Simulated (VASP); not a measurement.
# CaS3 (P4/mmm) in VASP: single point with PBE+D3(BJ)

Aim: the single point of CaS3 with PBE+D3(BJ).

Everything below comes from runs of VASP 6.6.1. Logs are shortened: lines on timing, memory, paths and dates and some standing lists are left out, and cuts for length are marked.

### Step 1. The cell of the first run

The structure is tetragonal, space group P4/mmm (No. 123). The conventional cell has a = 4.606 Å, b = 4.606 Å, c = 3.549 Å, α = 90.00°, β = 90.00°, γ = 90.00°. Ca (site symmetry 4/mmm) has 12 S at 2.91 to 3.26 Å and 2 Ca at 3.55 Å within 3.8 Å. Within 3.8 Å of S (site symmetry 4/mmm) lie 10 S at 2.91 to 3.55 Å and 4 Ca at 3.26 Å. S (site symmetry mmm) has 4 Ca at 2.91 Å and 10 S at 2.91 to 3.55 Å within 3.8 Å.

### Step 2. Single point, PBE+D3(BJ)

INCAR reads:

```
SYSTEM = CaS3
PREC     = Accurate       ! precision mode
ENCUT    = 500            ! plane-wave cutoff, eV
EDIFF    = 1E-6           ! SCF threshold, eV
ISMEAR   = 0              ! smearing method
SIGMA    = 0.1            ! smearing width, eV
LREAL    = .FALSE.        ! projectors in reciprocal space
LASPH    = .TRUE.         ! aspherical terms in the spheres
NELM     = 120            ! most SCF steps
ALGO     = Normal         ! electronic algorithm
ISIF     = 2              ! what is computed and relaxed
LWAVE    = .FALSE.        ! write WAVECAR
LCHARG   = .FALSE.        ! write CHGCAR
GGA      = PE             ! functional
IVDW     = 12             ! dispersion correction
NBANDS   = 22             ! bands
GGA_COMPAT= .FALSE.
```

KPOINTS reads:

```
Automatic mesh
0
G
  10 10 14
  0 0 0
```

POSCAR reads:

```
CaS3
1.0
    4.6057849794      0.0000000000      0.0000000000
    0.0000000000      4.6057849794      0.0000000000
    0.0000000000      0.0000000000      3.5490412373
Ca S
1 3
Direct
    0.0000000000      0.0000000000      0.0000000000
    0.5000000000      0.5000000000      0.0000000000
    0.0000000000      0.5000000000      0.5000000000
    0.5000000000      0.0000000000      0.5000000000
```

Potentials or basis: VASP PAW PBE potentials, release 64 (Ca_sv, S).

Launch:

```sh
$ cat potpaw_PBE.64/Ca_sv/POTCAR potpaw_PBE.64/S/POTCAR > POTCAR
$ mpirun -np 1 vasp_std > vasp.out
```

OUTCAR:

```text
SYSTEM = CaS3
   PREC = Accurate
   ENCUT = 500
   EDIFF = 1E-6
   ISMEAR = 0
   LREAL = .FALSE.
   LASPH = .TRUE.
   NELM = 120
   ISIF = 2
   GGA = PE
   IVDW = 12
 IVDW          = 12

 ion  position               nearest neighbor table
   1  0.000  0.000  0.000-   3 2.91   4 2.91   3 2.91   4 2.91   3 2.91   3 2.91   4 2.91   4 2.91

   2  0.500  0.500  0.000-
   3  0.000  0.500  0.500-   1 2.91   1 2.91   1 2.91   1 2.91
   4  0.500  0.000  0.500-   1 2.91   1 2.91   1 2.91   1 2.91

  LATTYP: Found a simple tetragonal cell.
 ALAT       =     4.6057849794
 C/A-ratio  =     0.7705616422

  Lattice vectors:

 A1 = (   4.6057849794,   0.0000000000,   0.0000000000)
 A2 = (   0.0000000000,   4.6057849794,   0.0000000000)
 A3 = (   0.0000000000,   0.0000000000,   3.5490412373)

Analysis of symmetry for initial positions (statically):
=====================================================================
 Subroutine PRICEL returns:
 Original cell was already a primitive cell.

 Routine SETGRP: Setting up the symmetry group for a
 simple tetragonal supercell.

 Subroutine GETGRP returns: Found 16 space group operations
 (whereof 16 operations were pure point group operations)
 out of a pool of 16 trial point group operations.

The static configuration has the point symmetry D_4h.

Analysis of symmetry for dynamics (positions and initial velocities):
=====================================================================
 Subroutine PRICEL returns:
 Original cell was already a primitive cell.

 Routine SETGRP: Setting up the symmetry group for a
 simple tetragonal supercell.

 Subroutine GETGRP returns: Found 16 space group operations
 (whereof 16 operations were pure point group operations)
 out of a pool of 16 trial point group operations.

The dynamic configuration has the point symmetry D_4h.

 Subroutine INISYM returns: Found 16 space group operations
 (whereof 16 operations are pure point group operations),
 and found     1 'primitive' translations

----------------------------------------------------------------------------------------

                                     Primitive cell

  volume of cell :      75.2867

  direct lattice vectors                    reciprocal lattice vectors
     4.605784979  0.000000000  0.000000000     0.217118256  0.000000000  0.000000000
     0.000000000  4.605784979  0.000000000     0.000000000  0.217118256  0.000000000
     0.000000000  0.000000000  3.549041237     0.000000000  0.000000000  0.281766239

  length of vectors
     4.605784979  4.605784979  3.549041237     0.217118256  0.217118256  0.281766239

  position of ions in fractional coordinates (direct lattice)
     0.000000000  0.000000000  0.000000000
     0.500000000  0.500000000  0.000000000
     0.000000000  0.500000000  0.500000000
     0.500000000  0.000000000  0.500000000

  ion indices of the primitive-cell ions
   primitive index   ion index
                 1           1
                 2           2
                 3           3
                 4           4

----------------------------------------------------------------------------------------

 KPOINTS: Automatic mesh

Automatic generation of k-mesh.
 Grid dimensions read from file:
 generate k-points for:   10   10   14

 Generating k-lattice:

  Cartesian coordinates                     Fractional coordinates (reciprocal lattice)
     0.021711826  0.000000000  0.000000000     0.100000000  0.000000000  0.000000000
     0.000000000  0.021711826  0.000000000     0.000000000  0.100000000  0.000000000
     0.000000000  0.000000000  0.020126160     0.000000000  0.000000000  0.071428571

  Length of vectors
     0.021711826  0.021711826  0.020126160

  Shift w.r.t. Gamma in fractional coordinates (k-lattice)
     0.000000000  0.000000000  0.000000000

 Subroutine IBZKPT returns following result:
 ===========================================

 Found    168 irreducible k-points:

 Following reciprocal coordinates:
            Coordinates               Weight
  0.000000  0.000000  0.000000      1.000000
  0.100000  0.000000  0.000000      4.000000
  0.200000  0.000000  0.000000      4.000000
  0.300000  0.000000  0.000000      4.000000
  0.400000  0.000000  0.000000      4.000000
  0.500000  0.000000  0.000000      2.000000
[... 16 lines left out ...]
  0.100000  0.000000  0.071429      8.000000
  0.200000  0.000000  0.071429      8.000000
 [... further k-points ...]
   k-points           NKPTS =    168   k-points in BZ     NKDIM =    168   number of bands    NBANDS=     22
   number of dos      NEDOS =    301   number of ions     NIONS =      4
   total plane-waves  NPLWV =  36288
   dimension x,y,z NGX =    36 NGY =   36 NGZ =   28
   dimension x,y,z NGXF=    72 NGYF=   72 NGZF=   56
   ions per type =               1   3
   NGX,Y,Z   is equivalent  to a cutoff of  12.99, 12.99, 13.12 a.u.
   NGXF,Y,Z  is equivalent  to a cutoff of  25.99, 25.99, 26.23 a.u.
 SYSTEM =  CaS3
   PREC   = accura    normal or accurate (medium, high low for compatibility)
   ISTART =      0    job   : 0-new  1-cont  2-samecut
   ICHARG =      2    charge: 1-file 2-atom 10-const
   ISPIN  =      1    spin polarized calculation?
   LNONCOLLINEAR =      F non collinear calculations
   LSORBIT =      F    spin-orbit coupling
   LASPH  =      T    aspherical Exc in radial PAW
   ENCUT  =  500.0 eV  36.75 Ry    6.06 a.u.   8.40  8.40  6.47*2*pi/ulx,y,z
   NELM   =    120;   NELMIN=  2; NELMDL= -5     # of ELM steps
   EDIFF  = 0.1E-05   stopping-criterion for ELM
   LREAL  =      F    real-space projection
   EDIFFG = 0.1E-04   stopping-criterion for IOM
   NSW    =      0    number of steps for IOM
   IBRION =     -1    ionic relax: 0-MD 1-quasi-New 2-CG
   NFREE  =      0    steps in history (QN), initial steepest desc. (CG)
   ISIF   =      2    stress and relaxation
   ISYM   =      2    0-nonsym 1-usesym 2-fastsym
   POTIM  = 0.5000    time-step for ionic-motion
   TEBEG  =    0.0;   TEEND  =   0.0 temperature during run
   PSTRESS=    0.0 pullay stress
   NELECT =      28.0000    total number of electrons
   NUPDOWN=      -1.0000    fix difference up-down
   EMIN   =  10.00;   EMAX   =-10.00  energy-range for DOS
   EFERMI =   0.00;   METHOD = LEGACY
   ISMEAR =     0;   SIGMA  =   0.10  broadening in eV -4-tet -1-fermi 0-gaus
   EFERMI_NEDOS =   21; number of points for ismear=-14 and -15
   IALGO  =     38    algorithm
   IMIX   =      4    mixing-type and parameters
     AMIX     =   0.40;   BMIX     =  1.00
     AMIX_MAG =   1.60;   BMIX_MAG =  1.00
  volume/ion in A,a.u.               =      18.82       127.01
  Fermi-wavevector in a.u.,A,eV,Ry     =   1.177302  2.224779 18.858234  1.386041
  Thomas-Fermi vector in A             =   2.313651
   LORBIT       =      0    0 simple, 1 ext, 2 COOP (PROOUT), +10 PAW based schemes
   GGA     = PE    functional components
   LHFCALC =     F    Hartree Fock is set to
   AEXX    =    0.0000 exact exchange contribution
   IVDW    =    12    specifies the selected vdW correction
   LEPSILON=     F    determine dielectric tensor
   LRPA    =     F    only Hartree local field effects (RPA)
 non-spin polarized calculation
 Gauss-broadening in eV      SIGMA  =   0.10
  energy-cutoff  :      500.00
  volume of cell :       75.29
 maximum number of plane-waves:      1939
 NGX is ok and might be reduce to    36

 number of electron      27.9999993 magnetization

 Free energy of the ion-electron system (eV)
  ---------------------------------------------------
  ext. energy  EPLUGINS =         0.00000000
  ---------------------------------------------------
  free energy    TOTEN  =       -15.83288536 eV

  energy without entropy =      -15.82183910  energy(sigma->0) =      -15.82736223

 E-fermi :   5.3798     XC(G=0): -10.3394

 val. band max:        5.3759921487   @ k =   0.1000   0.1000   0.1429
 cond. band min:       5.3827581690   @ k =   0.5000   0.2000   0.3571
 fundamental gap:      0.0067660204
 Fermi energy:         5.3798029404

 k-point     1 :       0.0000    0.0000    0.0000
  band No.  band energies     occupation
      1     -34.6894      2.00000
      2     -15.7365      2.00000
      3     -15.7365      2.00000
      4     -15.6445      2.00000
      5      -9.2164      2.00000
      6      -6.1726      2.00000
[... 14 lines left out ...]
     21       9.7932      0.00000
     22       9.7932      0.00000

 k-point     2 :       0.1000    0.0000    0.0000
  band No.  band energies     occupation
      1     -34.6893      2.00000
      2     -15.7417      2.00000
      3     -15.7362      2.00000
      4     -15.6443      2.00000
      5      -9.1657      2.00000
      6      -6.2218      2.00000
[... 14 lines left out ...]
     21       9.8398      0.00000
     22       9.9617      0.00000

 k-point     3 :       0.2000    0.0000    0.0000
  band No.  band energies     occupation
      1     -34.6891      2.00000
      2     -15.7552      2.00000
      3     -15.7355      2.00000
      4     -15.6437      2.00000
      5      -9.0198      2.00000
      6      -6.3975      2.00000
[... 14 lines left out ...]
     21      10.1296      0.00000
     22      10.4135      0.00000
[... 476 lines left out ...]
 k-point    23 :       0.1000    0.0000    0.0714
  band No.  band energies     occupation
      1     -34.6884      2.00000
      2     -15.7399      2.00000
      3     -15.7345      2.00000
      4     -15.6571      2.00000
      5      -9.1197      2.00000
      6      -6.1993      2.00000
[... 14 lines left out ...]
     21       9.9416      0.00000
     22      10.2812      0.00000

 k-point    24 :       0.2000    0.0000    0.0714
  band No.  band energies     occupation
      1     -34.6882      2.00000
      2     -15.7532      2.00000
      3     -15.7338      2.00000
      4     -15.6563      2.00000
      5      -8.9755      2.00000
      6      -6.3750      2.00000
[... 14 lines left out ...]
     21      10.0110      0.00000
     22      10.7976      0.00000

 [... further k-points ...]

------------------------ aborting loop because EDIFF is reached ----------------------------------------

 Edisp (eV)   -1.46768

 E8    (eV) :    -0.5922

  FORCE on cell =-STRESS in cart. coord.  units (eV):
  Direction    XX          YY          ZZ          XY          YZ          ZX
  --------------------------------------------------------------------------------------
  -------------------------------------------------------------------------------------
  Total      -1.41273    -1.41273    -1.43205     0.00000     0.00000     0.00000
  in kB     -30.06435   -30.06435   -30.47541     0.00000     0.00000     0.00000
  external pressure =      -30.20 kB  Pullay stress =        0.00 kB

 VOLUME and BASIS-vectors are now :
 -----------------------------------------------------------------------------
  energy-cutoff  :      500.00
  volume of cell :       75.29
      direct lattice vectors                 reciprocal lattice vectors
     4.605784979  0.000000000  0.000000000     0.217118256  0.000000000  0.000000000
     0.000000000  4.605784979  0.000000000     0.000000000  0.217118256  0.000000000
     0.000000000  0.000000000  3.549041237     0.000000000  0.000000000  0.281766239

 POSITION                                       TOTAL-FORCE (eV/Angst)
 -----------------------------------------------------------------------------------
      0.00000      0.00000      0.00000         0.000000      0.000000      0.000000
      2.30289      2.30289      0.00000         0.000000      0.000000      0.000000
      0.00000      2.30289      1.77452         0.000000      0.000000      0.000000
      2.30289      0.00000      1.77452         0.000000      0.000000      0.000000
 -----------------------------------------------------------------------------------
    total drift:                                0.000000      0.000000      0.000000

  FREE ENERGIE OF THE ION-ELECTRON SYSTEM (eV)
  ---------------------------------------------------
  free  energy   TOTEN  =       -17.3005613504 eV

  energy  without entropy=      -17.2895150908  energy(sigma->0) =      -17.29503822
```

It took 3.2 min on 1 thread of Intel Xeon 8481C, shared host; peak memory 0.36 GiB.

What came out:

* Free energy: -17.3006 eV
* Pressure: -3.0 GPa
* Band gap on the k mesh: zero (bands 14 and 15 overlap by 2.21 eV)
* Dispersion energy per atom: -0.367 eV

Levels at points of the mesh, in eV from the Fermi level:
```tsv
k point	band 11	band 12	band 13	band 14	band 15	band 16	band 17	band 18
(0.00, 0.00, 0.00)	-1.28	-1.28	-0.38	1.25	1.72	1.72	2.13	3.01
(0.50, 0.00, 0.00)	-2.38	-1.79	-1.37	-1.05	0.47	1.66	3.95	4.63
(0.50, 0.50, 0.00)	-1.78	-1.43	-1.42	-1.42	-0.59	-0.10	3.76	4.88
(0.00, 0.00, 0.50)	-3.08	-2.61	-2.61	-2.46	-0.56	-0.56	4.20	6.01
(0.50, 0.00, 0.50)	-2.77	-2.69	-2.20	-2.04	0.87	1.18	4.68	5.04
(0.50, 0.50, 0.50)	-3.78	0.20	0.38	1.19	1.19	1.89	2.93	4.40
```

Caveat: three body term missing; the cell stands under tension.
